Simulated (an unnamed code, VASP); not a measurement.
ZnO: VASP beside the unnamed code

```
O Zn
1.0
     5.68022    0.00000    0.00000
    -2.84011    4.91921    0.00000
     0.00000    0.00000   30.74302
O Zn
12 12
Direct
  0.33333 0.33334 0.25483
  0.66666 0.00000 0.25483
  0.00000 0.66667 0.25430
  0.00001 0.33441 0.33442
  0.33225 0.99894 0.33442
  0.66772 0.66666 0.33442
  0.33333 0.33334 0.41781
  0.66666 0.00001 0.41780
  0.00000 0.66667 0.41930
  0.99996 0.32877 0.50323
  0.33790 0.00454 0.50323
  0.66212 0.66671 0.50323
  0.00000 0.33381 0.26442
  0.33286 0.99954 0.26442
  0.66713 0.66667 0.26442
  0.33333 0.33334 0.35044
  0.66666 0.00000 0.35043
  0.00000 0.66667 0.35145
  0.99997 0.33021 0.43664
  0.33646 0.00311 0.43664
  0.66356 0.66670 0.43664
  0.33333 0.33334 0.52700
  0.66666 0.00001 0.52713
  0.99999 0.66667 0.51966
```

Alike in both runs: task single point; functional PBE; k mesh 6 × 6 × 1; occupations gaussian, width 0.1 eV; no spin polarisation.

|  | VASP | unnamed code |
| --- | --- | --- |
| version | VASP 6.6.1 | unnamed code |
| potentials or method | VASP PAW PBE potentials, release 64 (O, Zn) | scalar-relativistic, plane waves, PAW |
| plane-wave cutoff (eV) | 520 | 420 |
| valence electrons in the cell | 216 | 216 |

VASP gave:

- gap on the k mesh at the Fermi level (eV): none
- rms of the force components (eV/Å): 0.383

Task: Estimate the unnamed code's values.

Result: gap on the k mesh at the Fermi level (eV): none; rms of the force components (eV/Å): 0.394.

A gap of «none» marks a metal or a gap that the smearing closes. The unnamed code's warnings: structure snapped to symmetry, xc potential rough in thin density.

Time and hardware:

- unnamed code: 12 s of wall time on 8 threads of an Intel Xeon 6975P-C (Granite Rapids), started by `dft run input.yaml --threads 8 --pin off --max-ram 20480MiB --backend cpu --events-out ev --progress --plain --runs-dir out`.

Each time is that of a single run on a shared host, so it is rough. A run may also have computed things that aren't shown. The unnamed code was a development build. These times show the scale of the cost.
